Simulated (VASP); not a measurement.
Crystal: W.

```
CELL_PARAMETERS angstrom
5.08300 0.00000 0.00000
0.00000 5.08300 0.00000
0.00000 0.00000 5.08300
ATOMIC_POSITIONS crystal
W 0.00000 0.00000 0.00000
W 0.50000 0.50000 0.50000
W 0.00000 0.50000 0.25000
W 0.00000 0.50000 0.75000
W 0.25000 0.00000 0.50000
W 0.75000 0.00000 0.50000
W 0.50000 0.75000 0.00000
W 0.50000 0.25000 0.00000
```

```yaml
Program: VASP 6.6.1
Task: relaxation of cell and atoms
Functional: PBEsol
Potentials_or_basis: VASP PAW PBE potentials, release 64 (W_sv)
Cutoff: 500 eV
k_mesh: 4 × 4 × 4
Occupations: gaussian, width 0.1 eV
Spin: no spin polarisation
```

At the start: pressure -8.7 GPa; volume 16.42 Å³/atom.

**Question.** How do energy, volume and symmetry change on relaxing?

**Answer.** Over 3 steps the energy falls by 13.1 meV/atom and the volume is 15.97 Å³/atom (-2.7 %); space group Pm-3n (No. 223, to 0.1 Å) before and after.

The path:
```
step  energy change (eV)  largest force (eV/Å)  pressure (GPa)  volume (Å³)
   1              0.0000                0.0000           -8.72       131.33
   2              1.3709                0.0000           41.34       115.06
   3             -0.1044                0.0000           -0.43       127.75
```

Final structure:
```yaml
crystal:
  lattice:
    - [5.03646, 0.00000, 0.00000]
    - [0.00000, 5.03646, 0.00000]
    - [0.00000, 0.00000, 5.03646]
  atoms:
    - { symbol: W, position: [0.00000, 0.00000, 0.00000] }
    - { symbol: W, position: [0.50000, 0.50000, 0.50000] }
    - { symbol: W, position: [0.00000, 0.50000, 0.25000] }
    - { symbol: W, position: [0.00000, 0.50000, 0.75000] }
    - { symbol: W, position: [0.25000, 0.00000, 0.50000] }
    - { symbol: W, position: [0.75000, 0.00000, 0.50000] }
    - { symbol: W, position: [0.50000, 0.75000, 0.00000] }
    - { symbol: W, position: [0.50000, 0.25000, 0.00000] }
```

Caveat: the PAW data sets were made with another functional, which shifts forces and pressure a little.

The PBEsol cell relaxation behind this (8 atoms in its input) needed 6 min on one MPI rank of Intel Xeon (Emerald Rapids). The command was `mpirun -np 1 vasp_std > vasp.out`. The host was shared with other jobs, which can slow a run.
